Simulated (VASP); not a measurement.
## SiGe3: single point with HSE06

SiGe3:

```
CELL_PARAMETERS angstrom
4.07392 0.00000 0.00000
0.00000 4.07392 0.00000
0.00000 0.00000 5.74052
ATOMIC_POSITIONS crystal
Si 0.00000 0.00000 0.00000
Ge 0.00000 0.50000 0.24429
Ge 0.50000 0.50000 0.50000
Ge 0.50000 0.00000 0.75571
```

This cell differs from its parent crystal: strain +2.6%.

```
Program             : VASP 6.6.1
Task                : single point
Functional          : HSE06
Potentials or basis : VASP PAW PBE potentials, release 64 (Si, Ge_d)
Cutoff              : 520 eV
k mesh              : 4 × 4 × 4
Occupations         : fermi-dirac, width 0.02 eV
Spin                : no spin polarisation
```

```json
{"Pressure": "-4.9 GPa", "Largest force": "0.015 eV/Å", "Band gap on the k mesh": "0.67 eV (least direct gap 0.83 eV)"}
```

Forces on the atoms (eV/Å):
```
Si   0.000  0.000  0.000
Ge   0.000  0.000 -0.015
Ge   0.000  0.000  0.000
Ge   0.000  0.000  0.015
```

Stress tensor (GPa, compression positive):
```
-4.63  0.00  0.00
 0.00 -4.63  0.00
 0.00  0.00 -5.58
```

Levels at points of the mesh, in eV from the valence-band top:
```tsv
k point	band 20	band 21	band 22	band 23	band 24	band 25	band 26	band 27
(0.00, 0.00, 0.00)	-3.09	-0.02	-0.02	0.00	0.83	1.30	1.46	3.17
(0.50, 0.00, 0.00)	-3.83	-3.74	-1.68	-1.33	2.50	2.77	5.33	5.50
(0.50, 0.50, 0.00)	-3.12	-3.02	-3.02	-2.94	1.14	1.32	1.32	1.76
(0.00, 0.00, 0.50)	-2.18	-2.18	-1.85	-1.85	1.46	1.81	3.40	3.51
(0.50, 0.00, 0.50)	-1.60	-1.37	-1.32	-1.21	0.67	1.07	4.13	4.25
(0.50, 0.50, 0.50)	-3.88	-3.87	-3.84	-3.84	4.92	4.92	5.10	5.18
```

Wall time 54 min on 4 MPI ranks on AMD EPYC 7R43 64-Core Processor (Zen 3), on a shared host, peak memory 0.33 GiB a rank.

Caveat: the cell differs from its parent crystal (strain +2.6%); the cell stands under tension; the PAW data sets were made with another functional, which shifts forces and pressure a little. A k mesh can miss the band edges.
